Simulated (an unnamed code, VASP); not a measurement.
## Ru5Rh: VASP beside the unnamed code

Contents of INCAR:

```
ALGO = Normal
DIPOL = 0.5 0.5 0.500
EDIFF = 1E-6
ENCUT = 520
GGA = PS
IDIPOL = 3
ISIF = 2
ISMEAR = -1
LASPH = True
LCHARG = False
LDIPOL = True
LREAL = False
LWAVE = False
NBANDS = 52
NELM = 60
PREC = Accurate
SIGMA = 0.08
```

KPOINTS

```
k-points
0
Gamma
  13 9 1
```

The input POSCAR:

```
Ru5Rh
1.0
    2.6907521390      0.0000000000      0.0000000000
    0.0000000000      4.2493843975      0.0000000000
    0.0000000000      0.0000000000     21.4373000000
Ru Rh
5 1
Direct
    0.7500000000      0.7500000000      0.3793277458
    0.2500000000      0.2500000000      0.4090318242
    0.7500000000      0.2500000000      0.5169628122
    0.7500000000      0.7500000000      0.5909681755
    0.2500000000      0.2500000000      0.6206722545
    0.2500000000      0.7500000000      0.4830371878
```

Input for the unnamed code:

```yaml
crystal:
  lattice:
    - [2.690752139, 0.0, 0.0]
    - [0.0, 4.2493843975, 0.0]
    - [0.0, 0.0, 21.4373]
  atoms:
    - { symbol: Ru, position: [0.75, 0.75, 0.3793277458] }
    - { symbol: Ru, position: [0.25, 0.25, 0.4090318242] }
    - { symbol: Rh, position: [0.25, 0.75, 0.4830371878] }
    - { symbol: Ru, position: [0.75, 0.25, 0.5169628122] }
    - { symbol: Ru, position: [0.75, 0.75, 0.5909681755] }
    - { symbol: Ru, position: [0.25, 0.25, 0.6206722545] }
kpoints:
  mp_grid: { grid: [13, 9, 1] }
scf:
  occupations: { method: fermi_dirac, width: 0.08 }
hamiltonian:
  xc: pbesol
  pseudopotentials: { kind: all_electron, lapw: { basis_error: 0.001 } }
output:
  forces: true
  stress: true
  eigenvalues: true
efield:
  axis: 3
  amplitude: 0
  dipole_correction: true
```

Alike in both runs: task single point; functional PBEsol; k mesh 13 × 9 × 1; occupations fermi-dirac, width 0.08 eV; no spin polarisation.

|  | VASP | unnamed code |
| --- | --- | --- |
| version | VASP 6.6.1 | unnamed code |
| potentials or method | VASP PAW PBE potentials, release 64 (Ru_pv, Rh_pv), cutoff 520 eV | all-electron LAPW, scalar-relativistic |

```tsv
	VASP	unnamed code	unnamed code less VASP
rms of the force components (eV/Å)	0.129	0.129	-0.0001
```

VASP's potentials were made for PBE, not for PBEsol. The unnamed code ran all-electron here, and VASP with PAW potentials.

Cost of the runs:

- unnamed code: 6.6 min of wall time on 2 threads of an Arm Neoverse V2, started by `dft run input.yaml --threads 2 --pin off --max-ram 4096MiB --backend cpu --events-out ev --progress --plain --runs-dir out`.

Each run was timed once on a shared host, so it is rough. A time includes anything else that the run computed. The unnamed code was a development build. These times show the scale of the cost.
